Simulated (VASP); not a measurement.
# Ni6O in VASP: single point with PBE

Aim: the single point of Ni6O with PBE.

Everything below comes from runs of VASP 6.6.1. Logs are shortened: lines on timing, memory, paths and dates and some standing lists are left out, and cuts for length are marked.

### 1 The cell of the first run

The cell holds a slab with vacuum, 14 atoms: a = 4.976 Å, b = 4.976 Å, c = 21.409 Å, α = 90.00°, β = 90.00°, γ = 90.00°.

### 2 Single point, PBE, collinear spin, ferromagnetic start

INCAR

```
  PREC = Accurate
  ENCUT = 520
  EDIFF = 1E-7
  ISMEAR = 0
  SIGMA = 0.1
  LREAL = F
  LASPH = T
  NELM = 150
  ALGO = Normal
  ISIF = 2
  LWAVE = F
  LCHARG = F
  ISPIN = 2
  MAGMOM = 0.85 0.85 0.85 0.85 0.76 0.76 0.76 0.76 0.85 0.85 0.85 0.85 1 1
  LORBIT = 11
  LMAXMIX = 4
  LDIPOL = T
  IDIPOL = 3
  DIPOL = 0.5 0.5 0.292
  GGA = PE
  NBANDS = 83
  KPAR = 4
```

KPOINTS

```
regular mesh
0
Gamma
  6 6 1
```

POSCAR

```
Ni6O
1.0
    4.9764658027      0.0000000000      0.0000000000
    0.0000000000      4.9764658027      0.0000000000
    0.0000000000      0.0000000000     21.4094403098
Ni O
12 2
Direct
    0.2500000000      0.2500000000      0.1868334689
    0.2500000000      0.7500000000      0.1868334689
    0.7500000000      0.2500000000      0.1868334689
    0.7500000000      0.7500000000      0.1868334689
    0.0000000000      0.0000000000      0.2664588988
    0.0000000000      0.5000000000      0.2664588988
    0.5000000000      0.0000000000      0.2664588988
    0.5000000000      0.5000000000      0.2664588988
    0.2500000000      0.2500000000      0.3460828589
    0.2500000000      0.7500000000      0.3460828589
    0.7500000000      0.2500000000      0.3460828589
    0.7500000000      0.7500000000      0.3460828589
   -0.1392554531      0.0000000000      0.4432362627
    0.1392554531      0.0000000000      0.4432362627
```

Potentials or basis: VASP PAW PBE potentials, release 64 (Ni, O).

Run with:

```
$ cat potpaw_PBE.64/Ni/POTCAR potpaw_PBE.64/O/POTCAR > POTCAR
$ mpirun -np 4 vasp_std > vasp.out
```

OUTCAR:

```text
PREC = Accurate
   ENCUT = 520
   EDIFF = 1E-7
   ISMEAR = 0
   LREAL = F
   LASPH = T
   NELM = 150
   ISIF = 2
   ISPIN = 2
   LORBIT = 11
   GGA = PE

 ion  position               nearest neighbor table
   1  0.250  0.250  0.187-   5 2.45   6 2.45   7 2.45   8 2.45   2 2.49   3 2.49   2 2.49   3 2.49

   2  0.250  0.750  0.187-   5 2.45   6 2.45   7 2.45   8 2.45   1 2.49   4 2.49   1 2.49   4 2.49

   3  0.750  0.250  0.187-   5 2.45   6 2.45   7 2.45   8 2.45   1 2.49   4 2.49   4 2.49   1 2.49
[... 4 lines left out ...]
                             6 2.49   7 2.49   6 2.49   7 2.49
   6  0.000  0.500  0.266-   9 2.45  10 2.45  11 2.45  12 2.45   1 2.45   2 2.45   3 2.45   4 2.45
                             5 2.49   8 2.49   5 2.49   8 2.49
   7  0.500  0.000  0.266-   9 2.45  10 2.45  11 2.45  12 2.45   1 2.45   2 2.45   3 2.45   4 2.45
                             5 2.49   8 2.49   8 2.49   5 2.49
   8  0.500  0.500  0.266-   9 2.45  10 2.45  11 2.45  12 2.45   1 2.45   2 2.45   3 2.45   4 2.45
                             6 2.49   7 2.49   7 2.49   6 2.49
   9  0.250  0.250  0.346-   5 2.45   6 2.45   7 2.45   8 2.45  14 2.49  11 2.49  10 2.49  10 2.49
                            11 2.49
  10  0.250  0.750  0.346-   5 2.45   6 2.45   7 2.45   8 2.45  14 2.49  12 2.49   9 2.49   9 2.49
                            12 2.49
  11  0.750  0.250  0.346-   5 2.45   6 2.45   7 2.45   8 2.45  13 2.49  12 2.49   9 2.49  12 2.49
                             9 2.49
  12  0.750  0.750  0.346-   5 2.45   6 2.45   7 2.45   8 2.45  13 2.49  11 2.49  10 2.49  11 2.49
                            10 2.49
  13  0.861  0.000  0.443-  14 1.39  12 2.49  11 2.49
  14  0.139  0.000  0.443-  13 1.39  10 2.49   9 2.49

  LATTYP: Found a simple tetragonal cell.
 ALAT       =     4.9764658027
 C/A-ratio  =     4.3021375327

  Lattice vectors:

 A1 = (   4.9764658027,   0.0000000000,   0.0000000000)
 A2 = (   0.0000000000,   4.9764658027,   0.0000000000)
 A3 = (   0.0000000000,   0.0000000000,  21.4094403098)

Analysis of symmetry for initial positions (statically):
=====================================================================
 Subroutine PRICEL returns:
 Original cell was already a primitive cell.

 Routine SETGRP: Setting up the symmetry group for a
 simple tetragonal supercell.

 Subroutine GETGRP returns: Found  4 space group operations
 (whereof  4 operations were pure point group operations)
 out of a pool of 16 trial point group operations.

The static configuration has the point symmetry C_2v.

Analysis of symmetry for dynamics (positions and initial velocities):
=====================================================================
 Subroutine PRICEL returns:
 Original cell was already a primitive cell.

 Routine SETGRP: Setting up the symmetry group for a
 simple tetragonal supercell.

 Subroutine GETGRP returns: Found  4 space group operations
 (whereof  4 operations were pure point group operations)
 out of a pool of 16 trial point group operations.

The dynamic configuration has the point symmetry C_2v.

Analysis of structural, dynamic, and magnetic symmetry:
=====================================================================
 Subroutine PRICEL returns:
 Original cell was already a primitive cell.

 Routine SETGRP: Setting up the symmetry group for a
 simple tetragonal supercell.

 Subroutine GETGRP returns: Found  4 space group operations
 (whereof  4 operations were pure point group operations)
 out of a pool of 16 trial point group operations.

The overall configuration has the point symmetry C_2v.

 Subroutine INISYM returns: Found  4 space group operations
 (whereof  4 operations are pure point group operations),
 and found     1 'primitive' translations

----------------------------------------------------------------------------------------

                                     Primitive cell

  volume of cell :     530.2093

  direct lattice vectors                    reciprocal lattice vectors
     4.976465803  0.000000000  0.000000000     0.200945820  0.000000000  0.000000000
     0.000000000  4.976465803  0.000000000     0.000000000  0.200945820  0.000000000
     0.000000000  0.000000000 21.409440310     0.000000000  0.000000000  0.046708367

  length of vectors
     4.976465803  4.976465803 21.409440310     0.200945820  0.200945820  0.046708367

  position of ions in fractional coordinates (direct lattice)
     0.250000000  0.250000000  0.186833469
     0.250000000  0.750000000  0.186833469
     0.750000000  0.250000000  0.186833469
     0.750000000  0.750000000  0.186833469
     0.000000000  0.000000000  0.266458899
     0.000000000  0.500000000  0.266458899
     0.500000000  0.000000000  0.266458899
     0.500000000  0.500000000  0.266458899
     0.250000000  0.250000000  0.346082859
     0.250000000  0.750000000  0.346082859
     0.750000000  0.250000000  0.346082859
     0.750000000  0.750000000  0.346082859
     0.860744547  0.000000000  0.443236263
     0.139255453  0.000000000  0.443236263

  ion indices of the primitive-cell ions
   primitive index   ion index
[... 73 lines left out ...]
   LSORBIT =      F    spin-orbit coupling
   LASPH  =      T    aspherical Exc in radial PAW
   ENCUT  =  520.0 eV  38.22 Ry    6.18 a.u.   9.25  9.25 39.81*2*pi/ulx,y,z
   NELM   =    150;   NELMIN=  2; NELMDL= -5     # of ELM steps
   EDIFF  = 0.1E-06   stopping-criterion for ELM
   LREAL  =      F    real-space projection
   EDIFFG = 0.1E-05   stopping-criterion for IOM
   NSW    =      0    number of steps for IOM
   IBRION =     -1    ionic relax: 0-MD 1-quasi-New 2-CG
   NFREE  =      0    steps in history (QN), initial steepest desc. (CG)
   ISIF   =      2    stress and relaxation
   ISYM   =      2    0-nonsym 1-usesym 2-fastsym
   POTIM  = 0.5000    time-step for ionic-motion
   TEBEG  =    0.0;   TEEND  =   0.0 temperature during run
   PSTRESS=    0.0 pullay stress
   NELECT =     132.0000    total number of electrons
   NUPDOWN=      -1.0000    fix difference up-down
   EMIN   =  10.00;   EMAX   =-10.00  energy-range for DOS
   EFERMI =   0.00;   METHOD = LEGACY
   ISMEAR =     0;   SIGMA  =   0.10  broadening in eV -4-tet -1-fermi 0-gaus
   EFERMI_NEDOS =   21; number of points for ismear=-14 and -15
   IALGO  =     38    algorithm
   IMIX   =      4    mixing-type and parameters
     AMIX     =   0.40;   BMIX     =  1.00
     AMIX_MAG =   1.60;   BMIX_MAG =  1.00
  volume/ion in A,a.u.               =      37.87       255.57
  Fermi-wavevector in a.u.,A,eV,Ry     =   1.029873  1.946178 14.430862  1.060638
  Thomas-Fermi vector in A             =   2.163943
   LORBIT       =     11    0 simple, 1 ext, 2 COOP (PROOUT), +10 PAW based schemes
   GGA     = PE    functional components
   LHFCALC =     F    Hartree Fock is set to
   AEXX    =    0.0000 exact exchange contribution
   IVDW    =     0    specifies the selected vdW correction
   LEPSILON=     F    determine dielectric tensor
   LRPA    =     F    only Hartree local field effects (RPA)
 spin polarized calculation
 Gauss-broadening in eV      SIGMA  =   0.10
  energy-cutoff  :      520.00
  volume of cell :      530.21
 maximum number of plane-waves:     14294
 NGX is ok and might be reduce to    40

 dipolmoment           0.000000      0.000000     -0.001259 electrons x Angstroem

 number of electron     131.9999894 magnetization      10.0706816

 number of electron     131.9999893 magnetization       9.5227432

 dipolmoment           0.000000      0.000000      0.234246 electrons x Angstroem

 Free energy of the ion-electron system (eV)
  ---------------------------------------------------
  ext. energy  EPLUGINS =         0.00000000
  ---------------------------------------------------
  free energy    TOTEN  =       -69.29967611 eV

  energy without entropy =      -69.20159145  energy(sigma->0) =      -69.25063378

 E-fermi :  -1.6129     XC(G=0):  -4.5177

 val. band max:       -1.6161844515   @ k =  -0.1667   0.5000   0.0000
 cond. band min:      -1.6070929498   @ k =  -0.3333   0.5000   0.0000
 fundamental gap:      0.0090915017
 Fermi energy:        -1.6129182441

 spin component 1

 k-point     1 :       0.0000    0.0000    0.0000
  band No.  band energies     occupation
      1     -24.5882      1.00000
      2     -16.4808      1.00000
      3      -9.7481      1.00000
      4      -8.3532      1.00000
      5      -7.4366      1.00000
      6      -7.1899      1.00000
[... 1285 lines left out ...]
     77       1.7805      0.00000
     78       1.8084      0.00000
 Fermi energy:        -1.6129182441

 spin component 2

 k-point     1 :       0.0000    0.0000    0.0000
  band No.  band energies     occupation
      1     -23.8988      1.00000
      2     -15.5677      1.00000
      3      -9.7572      1.00000
      4      -8.0118      1.00000
      5      -7.0843      1.00000
      6      -6.2931      1.00000
[... 1285 lines left out ...]
     77       2.0719      0.00000
     78       2.1105      0.00000
 [bands above 78 left out]

------------------------ aborting loop because EDIFF is reached ----------------------------------------

 vacuum level on the upper side and lower side of the slab       (xc-potential included)         0.836        -0.833

  FORCE on cell =-STRESS in cart. coord.  units (eV):
  Direction    XX          YY          ZZ          XY          YZ          ZX
  --------------------------------------------------------------------------------------
  -------------------------------------------------------------------------------------
  Total       -6.5886456     -5.7699724     -4.9057205      0.0000000      0.0000000      0.0000000
  in kB      -19.9094547    -17.4356023    -14.8240211      0.0000000      0.0000000      0.0000000
  external PRESSURE =     -17.3896927 kB  Pullay stress =       0.0000000 kB

 VOLUME and BASIS-vectors are now :
 -----------------------------------------------------------------------------
  energy-cutoff  :      520.00
  volume of cell :      530.21
      direct lattice vectors                 reciprocal lattice vectors
     4.976465803  0.000000000  0.000000000     0.200945820  0.000000000  0.000000000
     0.000000000  4.976465803  0.000000000     0.000000000  0.200945820  0.000000000
     0.000000000  0.000000000 21.409440310     0.000000000  0.000000000  0.046708367

 POSITION                                       TOTAL-FORCE (eV/Angst)
 -----------------------------------------------------------------------------------
      1.24412      1.24412      4.00000         0.012604      0.014168      0.024950
      1.24412      3.73235      4.00000         0.012604     -0.014168      0.024950
      3.73235      1.24412      4.00000        -0.012604      0.014168      0.024950
      3.73235      3.73235      4.00000        -0.012604     -0.014168      0.024950
      0.00000      0.00000      5.70474         0.000000      0.000000     -0.114003
      0.00000      2.48823      5.70474         0.000000      0.000000     -0.052658
      2.48823      0.00000      5.70474         0.000000      0.000000     -0.167099
      2.48823      2.48823      5.70474         0.000000      0.000000      0.057822
      1.24412      1.24412      7.40944        -0.076891     -0.196846      0.642633
      1.24412      3.73235      7.40944        -0.076891      0.196846      0.642633
      3.73235      1.24412      7.40944         0.076891     -0.196846      0.642633
      3.73235      3.73235      7.40944         0.076891      0.196846      0.642633
      4.28347      0.00000      9.48944         1.500049     -0.000000     -1.197198
      0.69300      0.00000      9.48944        -1.500049      0.000000     -1.197198
 -----------------------------------------------------------------------------------
    total drift:                               -0.000000      0.000000     -0.004752

  FREE ENERGIE OF THE ION-ELECTRON SYSTEM (eV)
  ---------------------------------------------------
  free  energy   TOTEN  =       -69.2996761136 eV

  energy  without entropy=      -69.2015914454  energy(sigma->0) =      -69.25063378

 vacuum level on the upper side and lower side of the slab         4.935         3.223

 total charge

# of ion       s       p       d       tot
------------------------------------------
    1        0.477   0.347   8.332   9.156
    2        0.477   0.347   8.332   9.156
    3        0.477   0.347   8.332   9.156
    4        0.477   0.347   8.332   9.156
    5        0.504   0.522   8.322   9.348
    6        0.500   0.527   8.322   9.348
    7        0.502   0.523   8.321   9.346
    8        0.503   0.528   8.313   9.343
    9        0.462   0.354   8.322   9.138
   10        0.462   0.354   8.322   9.138
   11        0.462   0.354   8.322   9.138
   12        0.462   0.354   8.322   9.138
   13        1.603   3.185   0.000   4.788
   14        1.603   3.185   0.000   4.788
--------------------------------------------------
tot          8.972  11.273  99.896 120.141

 magnetization (x)

# of ion       s       p       d       tot
------------------------------------------
    1       -0.003  -0.020   0.741   0.718
    2       -0.003  -0.020   0.741   0.718
    3       -0.003  -0.020   0.741   0.718
    4       -0.003  -0.020   0.741   0.718
    5       -0.007  -0.027   0.720   0.686
    6       -0.008  -0.024   0.654   0.622
    7       -0.008  -0.026   0.709   0.674
    8       -0.008  -0.025   0.695   0.663
    9       -0.005  -0.020   0.812   0.787
   10       -0.005  -0.020   0.812   0.787
   11       -0.005  -0.020   0.812   0.787
   12       -0.005  -0.020   0.812   0.787
   13        0.006   0.435   0.000   0.441
   14        0.006   0.435   0.000   0.441
--------------------------------------------------
tot         -0.051   0.610   8.991   9.549
```

Wall time 14 min (4 MPI ranks of AMD EPYC 9R45 (Zen 5), shared host); peak memory 1.4 GiB.

Results:

```
Free energy                                           : -69.2997 eV
Largest force                                         : 1.919 eV/Å
Net moment                                            : 9.52 μB per cell
Site moments                                          : Ni +0.72, +0.69, +0.62, +0.67, +0.66, +0.79 (each value once); O +0.44 μB
Valence electrons inside the program's atomic spheres : Ni 9.16, 9.35, 9.34, 9.14 (each value once); O 4.79
```

Forces on the atoms (eV/Å):
```
Ni   0.013  0.014  0.025
Ni   0.013 -0.014  0.025
Ni  -0.013  0.014  0.025
Ni  -0.013 -0.014  0.025
Ni   0.000  0.000 -0.114
Ni   0.000  0.000 -0.053
Ni   0.000  0.000 -0.167
Ni   0.000  0.000  0.058
Ni  -0.077 -0.197  0.643
Ni  -0.077  0.197  0.643
Ni   0.077 -0.197  0.643
Ni   0.077  0.197  0.643
O    1.500  0.000 -1.197
O   -1.500  0.000 -1.197
```
